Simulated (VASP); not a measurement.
## Y3Mg: single point with LDA

The system is Y3Mg.

```
CELL_PARAMETERS angstrom
3.42533 0.00000 0.00000
-1.71267 2.96642 0.00000
0.00000 0.00000 11.11090
ATOMIC_POSITIONS crystal
Y 0.00000 0.00000 0.50000
Y 0.33333 0.66667 0.24686
Y 0.33333 0.66667 0.75314
Mg 0.00000 0.00000 0.00000
```

```
Program                : VASP 6.6.1
Task                   : single point
Functional             : LDA
Potentials or basis    : VASP PAW LDA potentials, release 64 (Y_sv, Mg)
Cutoff                 : 600 eV
k mesh                 : 6 × 6 × 2
Occupations            : fermi-dirac, width 0.05 eV
Spin                   : no spin polarisation
Dipole correction      : no
Further INCAR settings : ALGO = Normal; EDIFF = 1e-06; NBANDS = 26
```

| Property | Result |
| --- | --- |
| Pressure | -0.2 GPa |
| Largest force | 0.012 eV/Å |
| Band gap on the k mesh | zero (an odd number of electrons rules out a gap without spin polarisation) |

Forces on the atoms (eV/Å):
```
Y    0.000  0.000  0.000
Y    0.000  0.000 -0.012
Y    0.000  0.000  0.012
Mg   0.000  0.000  0.000
```

Stress tensor (GPa, compression positive):
```
 0.14  0.00  0.00
 0.00  0.14  0.00
 0.00  0.00 -0.96
```

Levels at points of the mesh, in eV from the Fermi level:
```
           k point  band 15  band 16  band 17  band 18  band 19  band 20
(0.00, 0.00, 0.00)    -3.65    -1.98     0.19     0.90     1.38     1.87
(0.50, 0.00, 0.00)    -1.77    -1.22    -0.66    -0.47     0.16     0.46
(0.00, 0.00, 0.50)    -2.56    -2.36    -0.01     0.89     1.45     1.88
(0.50, 0.00, 0.50)    -1.61    -1.47    -0.45    -0.45    -0.26     0.80
```

Run time: 66 s on 1 thread of Intel(R) Xeon(R) Processor (Emerald Rapids), on a shared host, peak memory 0.24 GiB.
